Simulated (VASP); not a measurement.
The system is Nd2Y2Cl.

```xyz
5
Lattice="4.1646 0.0000 0.0000 -2.0823 3.6067 0.0000 0.0000 0.0000 7.1737" Properties=species:S:1:pos:R:3 pbc="T T T"
Nd    0.0000    2.4044    5.2698
Nd    2.0823    1.2022    1.9039
Y     0.0000    2.4044    2.7066
Y     2.0823    1.2022    4.4671
Cl    0.0000    0.0000    0.0000
```

The cell was generated, and may not be a known phase.

| Quantity | Value |
| --- | --- |
| Program | VASP 6.6.1 |
| Task | relaxation of cell and atoms |
| Functional | PBE |
| Potentials or basis | VASP PAW PBE potentials, release 64 (Nd_3, Y_sv, Cl), 4f in core |
| Cutoff | 500 eV |
| k mesh | 5 × 5 × 3 |
| Occupations | gaussian, width 0.2 eV |
| Spin | no spin polarisation |

At the start: pressure 34.7 GPa; volume 21.55 Å³/atom.

Task: How do energy, volume and symmetry change on relaxing?

Result: Over 29 steps the energy falls by 2372.1 meV/atom and the volume is 30.68 Å³/atom (+42.4 %); space group P-3m1 (No. 164, to 0.1 Å) before and after.

Step by step:
| step | energy change (eV) | largest force (eV/Å) | pressure (GPa) | volume (Å³) |
| --- | --- | --- | --- | --- |
| 1 | 0.0000 | 6.7798 | 34.74 | 107.75 |
| 2 | -6.7527 | 2.0161 | -1.93 | 198.18 |
| 3 | -6.7300 | 2.0047 | -1.14 | 186.04 |
| 4 | -6.7531 | 1.9809 | -1.58 | 192.40 |
| 5 | -7.6639 | 1.8632 | -1.54 | 187.65 |
| 6 | -9.7407 | 0.8396 | -1.56 | 173.05 |
| 7 | -9.7867 | 1.5922 | -1.60 | 165.82 |
| 8 | -9.8629 | 1.0156 | -1.69 | 169.15 |
| 9 | -10.2188 | 1.3414 | 1.22 | 152.16 |
| 10 | -10.2479 | 1.5069 | 2.98 | 146.23 |
| 11 | -10.5136 | 1.6411 | 3.45 | 145.26 |
| 12 | -11.1383 | 1.1189 | 6.01 | 140.96 |
| 13 | -8.9089 | 3.0722 | 17.90 | 126.93 |
| 14 | -11.1622 | 1.2991 | 7.52 | 138.93 |
| 15 | -11.4167 | 1.0604 | 4.24 | 145.64 |
| 16 | -11.4541 | 0.9578 | 1.69 | 151.85 |
| 17 | -11.4608 | 0.9744 | 2.34 | 150.19 |
| 18 | -11.5383 | 0.8498 | 1.64 | 151.89 |
| 19 | -11.6422 | 0.5406 | -0.08 | 156.83 |
| 20 | -11.6433 | 0.5127 | -0.24 | 157.34 |
| 21 | -11.6611 | 0.4887 | -0.21 | 156.98 |
| 22 | -11.7099 | 0.4247 | -0.07 | 155.89 |
| 23 | -11.7862 | 0.2718 | 0.34 | 153.70 |
| 24 | -11.7855 | 0.6485 | 1.63 | 149.26 |
| 25 | -11.8193 | 0.3455 | 0.83 | 151.78 |
| 26 | -11.8447 | 0.2695 | 0.02 | 154.08 |
| 27 | -11.8492 | 0.2254 | -0.47 | 155.56 |
| 28 | -11.8572 | 0.1519 | -0.26 | 154.55 |
| 29 | -11.8606 | 0.0624 | 0.00 | 153.40 |

Final structure:
```cif
data_structure
_symmetry_space_group_name_H-M 'P 1'
_symmetry_Int_Tables_number 1
_cell_length_a 3.7637
_cell_length_b 3.7637
_cell_length_c 12.5042
_cell_angle_alpha 90.000
_cell_angle_beta 90.000
_cell_angle_gamma 120.000
_cell_volume 153.40
loop_
_atom_site_label
_atom_site_type_symbol
_atom_site_fract_x
_atom_site_fract_y
_atom_site_fract_z
_atom_site_occupancy
Nd1 Nd 0.33333 0.66667 0.83011 1
Nd2 Nd 0.66667 0.33333 0.16989 1
Y1 Y 0.33333 0.66667 0.39023 1
Y2 Y 0.66667 0.33333 0.60977 1
Cl1 Cl 0.00000 0.00000 0.00000 1
```

Caveat: the volume moved by over 15 % at a fixed basis, so the end points are rough; the run has no spin polarisation; the relaxation stopped at a loose force limit of 0.08 eV/Å, so its end isn't a converged minimum.

Cost: the PBE cell relaxation behind this (5 atoms in its input) took 32 min of wall time on one MPI rank of Intel Xeon 6975P-C (Granite Rapids). Command: `mpirun -np 1 vasp_std > vasp.out`. The host was shared with other jobs.
